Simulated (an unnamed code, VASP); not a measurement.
# One calculation of Sr, two programs

```xyz
1
Lattice="0.0000 2.9579 2.9579 2.9579 0.0000 2.9579 2.9579 2.9579 0.0000" Properties=species:S:1:pos:R:3 pbc="T T T"
Sr    0.0000    0.0000    0.0000
```

Alike in both runs: task relaxation of cell and atoms; functional PBEsol; k mesh 12 × 12 × 12; occupations fermi-dirac, width 0.15 eV; no spin polarisation.

|  | VASP | unnamed code |
| --- | --- | --- |
| version | VASP 6.6.1 | unnamed code |
| potentials or method | VASP PAW PBE potentials, release 64 (Sr_sv) | scalar-relativistic, plane waves, PAW |
| plane-wave cutoff (eV) | 500 | 420 |
| valence electrons in the cell | 10 | 10 |

|  | VASP | unnamed code | unnamed code less VASP |
| --- | --- | --- | --- |
| gap on the k mesh at the Fermi level, each at its own relaxed structure (eV) | none | none | - |
| relaxed volume (Å³/atom) | 52.41 | 52.37 | -0.036 |
| relaxed length of the cell vector where the two differ most in proportion (Å) | 4.201 | 4.200 | -0.0010 |

VASP's potentials were made for PBE, not for PBEsol. A gap of «none» marks a metal or a gap that the smearing closes.

Cost of the runs:

- unnamed code: 12 s of wall time on 1 thread of an AMD EPYC 7R43 (Zen 3), started by `dft run input.yaml --threads 1 --pin off --max-ram 2560MiB --backend cpu --events-out ev --progress --plain --runs-dir out`.

Each run was timed once on a shared host, so it is rough. The unnamed code's time covers its whole relaxation, of 4 steps. The unnamed code was a development build. These times show the scale of the cost.
